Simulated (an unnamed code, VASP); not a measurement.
## LiBe4: VASP beside the unnamed code

INCAR

```
ALGO = Normal
EDIFF = 1E-7
EDIFFG = -0.08
ENCUT = 750
GGA = PE
GGA_COMPAT = F
IBRION = 2
ISIF = 3
ISMEAR = 0
LASPH = T
LCHARG = F
LREAL = F
LWAVE = F
NELM = 120
NELMIN = 4
NSW = 36
PREC = Accurate
SIGMA = 0.2
```

File KPOINTS:

```
k-points
0
Gamma
  5 5 5
```

POSCAR

```
LiBe4
1.0
    3.5279039700      0.0000000000      0.0000000000
    0.0000000000      3.5279039700      0.0000000000
    0.0000000000      0.0000000000      3.5279039700
Li Be
1 4
Direct
    0.0000000000      0.0000000000      0.0000000000
    0.2500000000      0.2500000000      0.2500000000
    0.7500000000      0.7500000000      0.2500000000
    0.2500000000      0.7500000000      0.7500000000
    0.7500000000      0.2500000000      0.7500000000
```

Input for the unnamed code:

```yaml
crystal:
  lattice:
    - [3.52790397, 0.0, 0.0]
    - [0.0, 3.52790397, 0.0]
    - [0.0, 0.0, 3.52790397]
  atoms:
    - { symbol: Li, position: [0.0, 0.0, 0.0] }
    - { symbol: Be, position: [0.25, 0.25, 0.25] }
    - { symbol: Be, position: [0.75, 0.75, 0.25] }
    - { symbol: Be, position: [0.25, 0.75, 0.75] }
    - { symbol: Be, position: [0.75, 0.25, 0.75] }
basis:
  ecutwfc: 420
kpoints:
  mp_grid: { grid: [5, 5, 5] }
hamiltonian:
  xc: pbe
scf:
  occupations: { method: gaussian, width: 0.2 }
  lower_state_search: "off"
output:
  forces: true
  stress: true
  eigenvalues: true
relax:
  adjacent_minimum: "off"
  f_tol: 0.08
  max_steps: 16
  cell: { stress_tol: 0.8 }
```

Change from the starting cell: species swapped into the SnI4 type (P-43m, No. 215).

Alike in both runs: task relaxation of cell and atoms; functional PBE; k mesh 5 × 5 × 5; occupations gaussian, width 0.2 eV; no spin polarisation.

|  | VASP | unnamed code |
| --- | --- | --- |
| version | VASP 6.6.1 | unnamed code |
| potentials or method | VASP PAW PBE potentials, release 64 (Li_sv, Be), cutoff 750 eV | scalar-relativistic, plane waves, PAW |
| valence electrons in the cell | 11 | 11 |

```tsv
	VASP	unnamed code	unnamed code less VASP
gap on the k mesh at the Fermi level, each at its own relaxed structure (eV)	none	none	-
relaxed volume (Å³/atom)	10.94	11.06	+0.126
relaxed length of the cell vector where the two differ most in proportion (Å)	3.796	3.810	+0.0145
```

A gap of «none» marks a metal or a gap that the smearing closes.

Noted on VASP's run: the volume moved by over 15 %.

Run times:

- unnamed code: 5 s of wall time on 1 thread of an Arm Neoverse V1, started by `dft run input.yaml --threads 1 --pin off --max-ram 2560MiB --backend cpu --events-out ev --progress --plain --runs-dir out`.

Each time is that of a single run on a host shared with other jobs, which can slow it. The unnamed code's time covers its whole relaxation, of 6 steps. The unnamed code was a development build.
